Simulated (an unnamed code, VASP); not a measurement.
# Two plane-wave programs on Sc2GaAs3

```xyz
6
Lattice="3.8537 0.0000 0.0000 0.0000 3.8537 0.0000 0.0000 0.0000 8.3448" Properties=species:S:1:pos:R:3 pbc="T T T"
Sc    0.0000    0.0000    7.7991
Sc    1.9269    1.9269    4.6903
Ga    1.9269    1.9269    1.7947
As    0.0000    0.0000    5.0396
As    0.0000    0.0000    2.2812
As    1.9269    1.9269    7.6020
```

Change from the starting cell: species swapped into the MnAl2Cr3 type (P4mm, No. 99).

Alike in both runs: functional PBE; k mesh 5 × 5 × 2; occupations gaussian, width 0.2 eV; no spin polarisation.

The unnamed code relaxed the structure, and its values are those at the end. VASP's run is a single point on that final structure, the one shown.

```csv
,VASP,unnamed code
version,VASP 6.6.1,unnamed code
potentials or method,"VASP PAW PBE potentials, release 64 (Sc_sv, Ga_d, As)","scalar-relativistic, plane waves, PAW"
plane-wave cutoff (eV),520,420
valence electrons in the cell,50,80
```

```csv
,VASP,unnamed code,unnamed code less VASP
gap on the k mesh at the Fermi level (eV),none,none,-
pressure (GPa),0.2,0.0,-0.22
rms of the force components (eV/Å),0.010,0.013,+0.0022
```

A gap of «none» marks a metal or a gap that the smearing closes. VASP's potentials hold 50 valence electrons a cell and the unnamed code's 80, so a difference there can come from the potentials and not from the codes.

The k mesh is coarse, so the values compare programs but aren't converged.

Run times:

|  | unnamed code | VASP |
| --- | --- | --- |
| wall time | 129 s | not given |
| run on | 1 thread | 1 core |
| processor | Intel Xeon Platinum 8375C (Ice Lake) | Intel Xeon Platinum 8259CL (Skylake/Cascade Lake) |
| launch command | `dft run input.yaml --threads 1 --pin off --max-ram 2560MiB --backend cpu --events-out ev --progress --plain --runs-dir out` | `mpirun -np 1 vasp_std > vasp.out` |

Each run was timed once on a host shared with other jobs, which can slow it. The unnamed code's time covers its whole relaxation, of 14 steps. The unnamed code was a development build.
